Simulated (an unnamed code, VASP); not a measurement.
BeTe: VASP beside the unnamed code

```
CELL_PARAMETERS angstrom
0.00000 2.83217 2.83217
2.83217 0.00000 2.83217
2.83217 2.83217 0.00000
ATOMIC_POSITIONS crystal
Be 0.00000 0.00000 0.00000
Te 0.25000 0.25000 0.25000
```

Alike in both runs: functional PBE; k mesh 8 × 8 × 8; occupations gaussian, width 0.02 eV; no spin polarisation.

The unnamed code relaxed the structure, and its values are those at the end. VASP's run is a single point on that final structure, the one shown.

|  | VASP | unnamed code |
| --- | --- | --- |
| version | VASP 6.6.1 | unnamed code |
| potentials or method | VASP PAW PBE potentials, release 64 (Be, Te) | scalar-relativistic, plane waves, PAW |
| plane-wave cutoff (eV) | 600 | 420 |
| valence electrons in the cell | 8 | 18 |

```tsv
	VASP	unnamed code	unnamed code less VASP
gap on the k mesh at the Fermi level (eV)	2.02	2.03	+0.014
least direct gap on the mesh (eV)	3.62	3.64	+0.018
pressure (GPa)	0.1	0.0	-0.13
```

VASP's potentials hold 8 valence electrons a cell and the unnamed code's 18, so a difference there can come from the potentials and not from the codes.

Neither program's run includes spin-orbit coupling.

Run times:

|  | VASP | unnamed code |
| --- | --- | --- |
| wall time | not given | 6.1 s |
| run on | 1 core | 4 threads |
| processor | Intel Xeon 8259CL | Intel Xeon at 2.5 GHz (Skylake/Cascade Lake) |
| launch command | `mpirun -np 1 vasp_std > vasp.out` | `dft run input.yaml --threads 4 --pin off --max-ram 10240MiB --backend cpu --events-out ev --progress --plain --runs-dir out` |

Each run was timed once on a host shared with other jobs, which can slow it. The unnamed code's time covers its whole relaxation, of 3 steps. The unnamed code was a development build.
